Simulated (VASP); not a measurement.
Wanted: the native input for a VASP 6.6.1 run.

| Property | Result |
| --- | --- |
| Task | single point |
| Functional | PBEsol |
| Potentials or basis | VASP PAW PBE potentials, release 64 (Be) |
| Cutoff | 600 eV |
| k mesh | 25 × 25 × 25 |
| Occupations | fermi-dirac, width 0.05 eV |
| Spin | no spin polarisation |
| Dipole correction | no |
| Further INCAR settings | ALGO = Normal; EDIFF = 1e-06; NBANDS = 7 |

The structure of Be lies in POSCAR:

```
Be
1.0
    0.0000000000      1.5818105904      1.5818105904
    1.5818105904      0.0000000000      1.5818105904
    1.5818105904      1.5818105904      0.0000000000
Be
1
Direct
    0.0000000000      0.0000000000      0.0000000000
```

This isn't the form of Be at room conditions, which is hcp.

These files were run (other wordings do the same):

INCAR

```
PREC = Accurate ; ENCUT = 600
EDIFF = 1E-6 ; ISMEAR = -1
SIGMA = 0.05 ; LREAL = False
LASPH = True ; NELM = 120
ALGO = Normal ; ISIF = 2
LWAVE = False ; LCHARG = False
GGA = PS ; NBANDS = 7
GGA_COMPAT = False
```

KPOINTS

```
Automatic mesh
0
Gamma
  25 25 25
```

Potentials or basis: VASP PAW PBE potentials, release 64 (Be).

Command:

```bash
$ cat potpaw_PBE.64/Be/POTCAR > POTCAR
$ mpirun -np 1 vasp_std > vasp.out
```

It gave:

```json
{
 "Pressure": "-1.4 GPa",
 "Band gap on the k mesh": "zero (bands 1 and 2 overlap by 0.80 eV)"
}
```

Caveat: the PAW data sets were made with another functional, which shifts forces and pressure a little.

Wall time 18 s on 1 thread of Intel Xeon 8481C (shared host), peak memory 0.13 GiB.
